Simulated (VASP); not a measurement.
# NiN2 (Pnnm) in VASP: notebook, part 2 of 2

VASP 6.6.1. The steps go on from the part before.

**3. Relaxation of cell and atoms, PBE**

This run uses another cell than the first one, of 8.36 Å³/atom, 1.008 times its volume.

INCAR

```
ALGO = Normal ; EDIFF = 1E-6
EDIFFG = -0.04 ; ENCUT = 600
GGA = PE ; IBRION = 2
ISIF = 3 ; ISMEAR = 0
LASPH = T ; LCHARG = F
LREAL = F ; LWAVE = F
NELM = 60 ; NSW = 90
PREC = Accurate ; SIGMA = 0.1
```

KPOINTS

```
k-points
0
Gamma
  4 4 6
```

POSCAR

```
NiN2
1.0
    4.1671753584      0.0000000000      0.0000000000
    0.0000000000      4.2940605055      0.0000000000
    0.0000000000      0.0000000000      2.8048295681
Ni N
2 4
Direct
    0.5000000000      0.5000000000      0.5000000000
    0.0000000000      0.0000000000      0.0000000000
    0.2250000000      0.8250000000      0.5000000000
    0.7250000000      0.6750000000      0.0000000000
    0.7750000000      0.1750000000      0.5000000000
    0.2750000000      0.3250000000      0.0000000000
```

Potentials or basis: VASP PAW PBE potentials, release 64 (Ni, N).

Started as:

```console
cat potpaw_PBE.64/Ni/POTCAR potpaw_PBE.64/N/POTCAR > POTCAR
mpirun -np 1 vasp_std > vasp.out
```

OUTCAR:

```text
EDIFF = 1E-6
   EDIFFG = -0.04
   ENCUT = 600
   GGA = PE
   IBRION = 2
   ISIF = 3
   ISMEAR = 0
   LASPH = T
   LREAL = F
   NELM = 60
   NSW = 90
   PREC = Accurate

 ion  position               nearest neighbor table
   1  0.500  0.500  0.500-   3 1.81   5 1.81   4 1.85   6 1.85   4 1.85   6 1.85
   2  0.000  0.000  0.000-   4 1.81   6 1.81   5 1.85   3 1.85   3 1.85   5 1.85
   3  0.225  0.825  0.500-   1 1.81   2 1.85   2 1.85
   4  0.725  0.675  0.000-   2 1.81   1 1.85   1 1.85
   5  0.775  0.175  0.500-   1 1.81   2 1.85   2 1.85
   6  0.275  0.325  0.000-   2 1.81   1 1.85   1 1.85

  LATTYP: Found a simple orthorhombic cell.
 ALAT       =     2.8048295681
 B/A-ratio  =     1.4857142857
 C/A-ratio  =     1.5309523810

  Lattice vectors:

 A1 = (   0.0000000000,   0.0000000000,   2.8048295681)
 A2 = (   4.1671753584,   0.0000000000,   0.0000000000)
 A3 = (   0.0000000000,   4.2940605055,   0.0000000000)

Analysis of symmetry for initial positions (statically):
=====================================================================
 Subroutine PRICEL returns:
 Original cell was already a primitive cell.

 Routine SETGRP: Setting up the symmetry group for a
 simple orthorhombic supercell.

 Subroutine GETGRP returns: Found  8 space group operations
 (whereof  4 operations were pure point group operations)
 out of a pool of  8 trial point group operations.

The static configuration has the point symmetry C_2h.
[... 183 lines left out ...]
  external PRESSURE =     216.1781191 kB  Pullay stress =       0.0000000 kB
[... 101 lines left out ...]
  FREE ENERGIE OF THE ION-ELECTRON SYSTEM (eV)
  ---------------------------------------------------
  free  energy   TOTEN  =       -36.0085249188 eV

  energy  without entropy=      -35.9901784049  energy(sigma->0) =      -35.99935166

 E-fermi :  13.1625     XC(G=0): -13.7188

 val. band max:       12.9064749246   @ k =   0.0000   0.0000   0.3333
 cond. band min:      13.1678094089   @ k =   0.0000   0.5000   0.3333
 fundamental gap:      0.2613344843
 Fermi energy:        13.1624994087

 k-point     1 :       0.0000    0.0000    0.0000
  band No.  band energies     occupation
      1     -20.3340      2.00000
      2     -20.2169      2.00000
      3      -3.6825      2.00000
      4      -3.3590      2.00000
      5      -2.4614      2.00000
      6      -0.2978      2.00000
[... 637 lines left out ...]
     23      19.2258      0.00000
     24      19.2258      0.00000

 [... further k-points ...]

[... ionic steps 4 to 40 ...]

--------------------------------------- Ionic step       41  -------------------------------------------

 number of electron      40.0000004 magnetization

------------------------ aborting loop because EDIFF is reached ----------------------------------------
[... 75 lines left out ...]
--------------------------------------- Ionic step       43  -------------------------------------------

 number of electron      40.0000016 magnetization

 Free energy of the ion-electron system (eV)
  ---------------------------------------------------
  ext. energy  EPLUGINS =         0.00000000
  ---------------------------------------------------
  free energy    TOTEN  =       -42.74715943 eV

  energy without entropy =      -42.73350367  energy(sigma->0) =      -42.74033155

 E-fermi :   7.9133     XC(G=0): -12.5557

 val. band max:        7.9119843015   @ k =   0.2500   0.2500   0.3333
 cond. band min:       7.9201503051   @ k =   0.2500   0.2500   0.3333
 fundamental gap:      0.0081660036
 Fermi energy:         7.9132949759

 k-point     1 :       0.0000    0.0000    0.0000
  band No.  band energies     occupation
      1     -14.1421      2.00000
      2     -13.1934      2.00000
      3      -3.7689      2.00000
      4      -3.1024      2.00000
      5      -0.7336      2.00000
      6       0.2314      2.00000
[... 672 lines left out ...]
  FREE ENERGIE OF THE ION-ELECTRON SYSTEM (eV)
  ---------------------------------------------------
  free  energy   TOTEN  =       -42.7471594312 eV

  energy  without entropy=      -42.7335036674  energy(sigma->0) =      -42.74033155

 reached required accuracy - stopping structural energy minimisation
```

OSZICAR:

```text
N       E                     dE             d eps       ncg     rms          rms(c)
DAV:   1     0.366383518830E+03    0.36638E+03   -0.21739E+04  1736   0.230E+03
DAV:   2    -0.452190759484E+01   -0.37091E+03   -0.35604E+03  2008   0.472E+02
DAV:   3    -0.521808514858E+02   -0.47659E+02   -0.46072E+02  2296   0.177E+02
[... 475 lines left out ...]
DAV:   5    -0.427471638136E+02    0.18784E-03   -0.12562E-03  1888   0.377E-01    0.423E-02
DAV:   6    -0.427471588577E+02    0.49559E-05   -0.11276E-04  2512   0.930E-02    0.194E-02
DAV:   7    -0.427471584481E+02    0.40959E-06   -0.16706E-05  2528   0.477E-02    0.789E-03
DAV:   8    -0.427471595709E+02   -0.11228E-05   -0.22042E-06   872   0.200E-02    0.354E-03
DAV:   9    -0.427471594312E+02    0.13970E-06   -0.98133E-07   864   0.138E-02
  43 F= -.42747159E+02 E0= -.42740332E+02  d E =-.443197E-02
```

Wall time 11 min (1 thread of Intel Xeon 6975P-C (Granite Rapids), shared host); peak memory 0.21 GiB.

What came out:

| Quantity | Value |
| --- | --- |
| Free energy | -42.7472 eV |
| Relaxed volume | 8.36 Å³/atom |
| Relaxed cell | a = 3.765 Å, b = 4.637 Å, c = 2.874 Å, α = 90.00°, β = 90.00°, γ = 90.00° |
| Space group after relaxing (to 0.05 Å) | Pnnm (No. 58) |
| Energy gained by relaxing | 1184.0 meV/atom |
| Ionic steps | 43 |
| Pressure after relaxing | -0.3 GPa |
| Largest force after relaxing | 0.022 eV/Å |
| Band gap on the k mesh | zero (band 20 reaches 7.95 eV, above the bottom of band 21 at 7.75 eV) |

Forces in eV/Å, atoms in the order of the input:
```
Ni   0.000  0.000  0.000
Ni   0.000  0.000  0.000
N   -0.011  0.019  0.000
N   -0.011 -0.019  0.000
N    0.011 -0.019  0.000
N    0.011  0.019  0.000
```

The path:
| step | energy change (eV) | largest force (eV/Å) | pressure (GPa) | volume (Å³) |
| --- | --- | --- | --- | --- |
| 1 | 0.0000 | 0.7201 | 21.62 | 50.19 |
| 3 | -0.3656 | 0.6369 | -3.59 | 55.03 |
| 5 | -1.2760 | 1.8814 | -10.89 | 53.81 |
| 7 | 42.9613 | 124.9272 | 493.69 | 38.12 |
| 9 | -0.1062 | 4.0404 | 50.57 | 45.25 |
| 11 | -0.1465 | 4.0741 | 51.29 | 45.29 |
| 13 | -0.2051 | 4.0921 | 52.23 | 45.40 |
| 15 | -0.5572 | 3.9005 | 45.39 | 46.03 |
| 17 | -1.6334 | 3.2002 | 22.84 | 48.61 |
| 19 | -2.5215 | 3.3166 | -19.80 | 59.78 |
| 21 | -3.0616 | 1.7909 | -8.70 | 56.61 |
| 23 | -3.6516 | 1.1895 | -1.97 | 57.12 |
| 25 | -5.6143 | 1.2732 | -11.29 | 56.87 |
| 27 | -6.3959 | 1.8909 | -9.43 | 55.11 |
| 29 | -6.8521 | 2.2501 | 4.32 | 52.27 |
| 31 | -6.9593 | 0.5384 | -2.14 | 51.96 |
| 33 | -7.0168 | 0.3505 | -2.00 | 51.60 |
| 35 | -7.0828 | 0.2561 | -0.56 | 50.57 |
| 37 | -7.0936 | 0.2889 | -1.64 | 50.26 |
| 39 | -7.0998 | 0.0580 | 0.49 | 49.92 |
| 41 | -7.1009 | 0.0674 | 0.58 | 49.91 |
| 43 | -7.1042 | 0.0222 | -0.33 | 50.17 |

Final structure:
```yaml
crystal:
  lattice:
    - [3.76491, 0.00000, 0.00000]
    - [0.00000, 4.63672, 0.00000]
    - [0.00000, 0.00000, 2.87410]
  atoms:
    - { symbol: Ni, position: [0.50000, 0.50000, 0.50000] }
    - { symbol: Ni, position: [0.00000, 0.00000, 0.00000] }
    - { symbol: N, position: [0.36844, 0.91549, 0.50000] }
    - { symbol: N, position: [0.86844, 0.58451, 0.00000] }
    - { symbol: N, position: [0.63156, 0.08451, 0.50000] }
    - { symbol: N, position: [0.13156, 0.41549, 0.00000] }
```

Caveat: the k points lie up to 0.42 Å⁻¹ apart in the final cell; the run has no spin polarisation.

**4. Single point, PBE, collinear spin, ferromagnetic start**

This run uses another cell than the first one, of 8.36 Å³/atom, 1.008 times its volume.

INCAR

```
ALGO = Normal ; EDIFF = 1E-7
ENCUT = 520 ; GGA = PE
ISIF = 2 ; ISMEAR = 0
ISPIN = 2 ; LASPH = True
LCHARG = False ; LMAXMIX = 4
LORBIT = 11 ; LREAL = False
LWAVE = False ; MAGMOM = 2 2 0 0 0 0
NBANDS = 33 ; NELM = 150
PREC = Accurate ; SIGMA = 0.1
```

KPOINTS is that of step 3.

POSCAR is that of step 3.

Potentials or basis: VASP PAW PBE potentials, release 64 (Ni, N).

Started as:

```console
cat potpaw_PBE.64/Ni/POTCAR potpaw_PBE.64/N/POTCAR > POTCAR
mpirun -np 1 vasp_std > vasp.out
```

OUTCAR:

```text
EDIFF = 1E-7
   ENCUT = 520
   GGA = PE
   ISIF = 2
   ISMEAR = 0
   ISPIN = 2
   LASPH = True
   LORBIT = 11
   LREAL = False
   NELM = 150
   PREC = Accurate

 ion  position               nearest neighbor table
   1  0.500  0.500  0.500-   3 1.81   5 1.81   4 1.85   6 1.85   4 1.85   6 1.85
   2  0.000  0.000  0.000-   4 1.81   6 1.81   5 1.85   3 1.85   3 1.85   5 1.85
   3  0.225  0.825  0.500-   1 1.81   2 1.85   2 1.85
   4  0.725  0.675  0.000-   2 1.81   1 1.85   1 1.85
   5  0.775  0.175  0.500-   1 1.81   2 1.85   2 1.85
   6  0.275  0.325  0.000-   2 1.81   1 1.85   1 1.85

  LATTYP: Found a simple orthorhombic cell.
 ALAT       =     2.8048295681
 B/A-ratio  =     1.4857142857
 C/A-ratio  =     1.5309523810

  Lattice vectors:

 A1 = (   0.0000000000,   0.0000000000,   2.8048295681)
 A2 = (   4.1671753584,   0.0000000000,   0.0000000000)
 A3 = (   0.0000000000,   4.2940605055,   0.0000000000)

Analysis of symmetry for initial positions (statically):
=====================================================================
 Subroutine PRICEL returns:
 Original cell was already a primitive cell.

 Routine SETGRP: Setting up the symmetry group for a
[... 1900 lines left out ...]
  in kB      112.4945647    270.0812856    274.4219839      0.0000000      0.0000000      0.0000000
  external PRESSURE =     218.9992781 kB  Pullay stress =       0.0000000 kB

 VOLUME and BASIS-vectors are now :
 -----------------------------------------------------------------------------
  energy-cutoff  :      520.00
  volume of cell :       50.19
      direct lattice vectors                 reciprocal lattice vectors
     4.167175358  0.000000000  0.000000000     0.239970703  0.000000000  0.000000000
     0.000000000  4.294060506  0.000000000     0.000000000  0.232879811  0.000000000
     0.000000000  0.000000000  2.804829568     0.000000000  0.000000000  0.356527902

 POSITION                                       TOTAL-FORCE (eV/Angst)
 -----------------------------------------------------------------------------------
      2.08359      2.14703      1.40241        -0.000000      0.000000      0.000000
      0.00000      0.00000      0.00000        -0.000000      0.000000      0.000000
      0.93761      3.54260      1.40241         0.440463      0.570322      0.000000
      3.02120      2.89849      0.00000         0.440463     -0.570322      0.000000
      3.22956      0.75146      1.40241        -0.440463     -0.570322      0.000000
      1.14597      1.39557      0.00000        -0.440463      0.570322      0.000000
 -----------------------------------------------------------------------------------
    total drift:                                0.000000     -0.000000     -0.000000

  FREE ENERGIE OF THE ION-ELECTRON SYSTEM (eV)
  ---------------------------------------------------
  free  energy   TOTEN  =       -35.6372459686 eV

  energy  without entropy=      -35.6200422060  energy(sigma->0) =      -35.62864409

 total charge

# of ion       s       p       d       tot
------------------------------------------
    1        0.619   1.069   8.318  10.006
    2        0.619   1.069   8.318  10.006
    3        1.321   2.264   0.000   3.585
    4        1.321   2.264   0.000   3.585
    5        1.321   2.264   0.000   3.585
    6        1.321   2.264   0.000   3.585
--------------------------------------------------
tot          6.523  11.194  16.636  34.353

 magnetization (x)

# of ion       s       p       d       tot
------------------------------------------
    1        0.000   0.000  -0.000  -0.000
    2        0.000   0.000  -0.000  -0.000
    3       -0.000  -0.000   0.000  -0.000
    4       -0.000  -0.000   0.000  -0.000
    5       -0.000  -0.000   0.000  -0.000
    6       -0.000  -0.000   0.000  -0.000
--------------------------------------------------
tot         -0.000  -0.001  -0.000  -0.001
```

OSZICAR:

```text
N       E                     dE             d eps       ncg     rms          rms(c)
DAV:   1     0.343143130086E+03    0.34314E+03   -0.18504E+04  4856   0.151E+03
DAV:   2    -0.142944880964E+02   -0.35744E+03   -0.32104E+03  5127   0.366E+02
DAV:   3    -0.553898746987E+02   -0.41095E+02   -0.39148E+02  5390   0.132E+02
[... 15 lines left out ...]
DAV:  19    -0.356372639343E+02   -0.30932E-04   -0.10939E-04  6767   0.872E-02    0.756E-02
DAV:  20    -0.356372451832E+02    0.18751E-04   -0.51316E-05  5714   0.521E-02    0.166E-02
DAV:  21    -0.356372461817E+02   -0.99844E-06   -0.13857E-05  5796   0.224E-02    0.110E-02
DAV:  22    -0.356372460351E+02    0.14656E-06   -0.22309E-06  6084   0.135E-02    0.570E-03
DAV:  23    -0.356372459686E+02    0.66455E-07   -0.62714E-07  6074   0.566E-03
   1 F= -.35637246E+02 E0= -.35628644E+02  d E =-.172038E-01  mag=    -0.0004
```

stdout:

```text
POSCAR found type information on POSCAR NiN
 POSCAR found :  2 types and       6 ions
 scaLAPACK will be used
 LDA part: xc-table for (Slater+PW92), standard interpolation
 POSCAR, INCAR and KPOINTS ok, starting setup
 FFT: planning ... GRIDC
 FFT: planning ... GRID_SOFT
 FFT: planning ... GRID
 WAVECAR not read
 entering main loop
```

Wall time 72 s (1 thread of Intel Xeon 6975P-C (Granite Rapids), shared host); peak memory 0.23 GiB.

What came out:

| Item | Value |
| --- | --- |
| Free energy | -35.6372 eV |
| Pressure | 21.9 GPa |
| Largest force | 0.721 eV/Å |
| Band gap on the k mesh | zero (filled and empty bands overlap) |
| Net moment | 0.00 μB per cell |
| Valence electrons inside the program's atomic spheres | Ni 10.01; N 3.58 |

Forces in eV/Å, atoms in the order of the input:
```
Ni   0.000  0.000  0.000
Ni   0.000  0.000  0.000
N    0.440  0.570  0.000
N    0.440 -0.570  0.000
N   -0.440 -0.570  0.000
N   -0.440  0.570  0.000
```

Stress tensor (GPa, compression positive):
```
11.25  0.00  0.00
 0.00 27.01  0.00
 0.00  0.00 27.44
```

Caveat: the k points lie up to 0.38 Å⁻¹ apart; the starting moments collapsed, and a magnetic state may lie lower.

**5. Single point, PBE**

INCAR

```
SYSTEM = NiN2
PREC     = Accurate       ! precision mode
ENCUT    = 520            ! plane-wave cutoff, eV
EDIFF    = 1E-7           ! SCF threshold, eV
ISMEAR   = 0              ! smearing method
SIGMA    = 0.1            ! smearing width, eV
LREAL    = .FALSE.        ! projectors in reciprocal space
LASPH    = .TRUE.         ! aspherical terms in the spheres
NELM     = 80             ! most SCF steps
ALGO     = Normal         ! electronic algorithm
ISIF     = 2              ! what is computed and relaxed
LWAVE    = .FALSE.        ! write WAVECAR
LCHARG   = .FALSE.        ! write CHGCAR
GGA      = PE             ! functional
NBANDS   = 29             ! bands
```

KPOINTS

```
Automatic mesh
0
G
  10 8 14
  0 0 0
```

POSCAR

```
NiN2
1.0
    3.7560922481      0.0000000000      0.0000000000
    0.0000000000      4.6281284926      0.0000000000
    0.0000000000      0.0000000000      2.8636089714
Ni N
2 4
Direct
    0.5000000000      0.5000000000      0.5000000000
    0.0000000000      0.0000000000      0.0000000000
    0.3674985281      0.9155546558      0.5000000000
    0.8674985281      0.5844453442      0.0000000000
    0.6325014719      0.0844453442      0.5000000000
    0.1325014719      0.4155546558      0.0000000000
```

Started as:

```console
cat potpaw_PBE.64/Ni/POTCAR potpaw_PBE.64/N/POTCAR > POTCAR
mpirun -np 1 vasp_std > vasp.out
```

It took 2.8 min on 1 thread of Intel Xeon 6975P-C (Granite Rapids), shared host; peak memory 0.37 GiB.

It converged, with:

```
Free energy            : -42.7659 eV
Pressure               : 0.6 GPa
Largest force          : 0.038 eV/Å
Band gap on the k mesh : zero (band 20 reaches 8.05 eV, above the bottom of band 21 at 7.84 eV)
```

Forces on the atoms (eV/Å):
```
Ni   0.000  0.000  0.000
Ni   0.000  0.000  0.000
N    0.031  0.023  0.000
N    0.031 -0.023  0.000
N   -0.031 -0.023  0.000
N   -0.031  0.023  0.000
```

Stress tensor (GPa, compression positive):
```
0.68 0.00 0.00
0.00 0.64 0.00
0.00 0.00 0.46
```

Levels at points of the mesh, in eV from the Fermi level:
```tsv
k point	band 16	band 17	band 18	band 19	band 20	band 21	band 22	band 23	band 24	band 25
(0.00, 0.00, 0.00)	-2.26	-2.02	-1.85	-1.85	-1.73	0.87	3.68	3.83	4.16	8.40
(0.50, 0.00, 0.00)	-2.09	-1.74	-1.74	-0.37	-0.37	1.71	1.71	2.28	2.28	7.56
(0.00, 0.50, 0.00)	-2.10	-1.58	-1.58	-1.01	-1.01	0.87	0.87	3.52	3.52	7.79
(0.50, 0.50, 0.00)	-1.82	-0.20	-0.20	0.05	0.05	0.32	0.32	1.27	1.27	8.24
(0.00, 0.00, 0.50)	-2.12	-1.31	-1.31	-0.21	-0.21	0.21	0.21	1.49	1.49	9.31
(0.50, 0.00, 0.50)	-2.34	-1.88	-1.88	-1.05	-1.05	1.10	1.10	3.79	3.79	10.09
(0.00, 0.50, 0.50)	-1.30	-1.28	-1.28	-0.35	-0.35	-0.16	-0.16	0.21	0.21	10.32
(0.50, 0.50, 0.50)	-2.07	-1.43	-1.43	-1.21	-1.21	1.47	1.47	2.76	2.76	8.33
```

Caveat: the run has no spin polarisation. Spin polarisation is off, so any magnetic state and its effect on volume and gap are missing.

**6. Summary**

```tsv
task	cell	k mesh	cutoff (eV)	gap on the mesh (eV)	pressure (GPa)	largest force (eV/Å)
single point	a = 3.752, b = 4.632, c = 2.866 Å, 6 atoms	4 × 4 × 6	520	none	0.6	0.06
relaxation of cell and atoms	relaxed from a = 4.167, b = 4.294, c = 2.805 Å, 6 atoms	4 × 4 × 6	600	none	-0.3	0.02
single point	a = 3.756, b = 4.628, c = 2.864 Å, 6 atoms	10 × 8 × 14	520	none	0.6	0.04
```

Alike in all rows: level PBE; potentials or basis VASP PAW PBE potentials, release 64 (Ni, N); no spin polarisation; smearing gaussian 0.1 eV.

Caveats: some runs use coarse meshes; the run has no spin polarisation.

Total energies depend on the potentials used, so only differences within one code and one set of settings carry meaning.
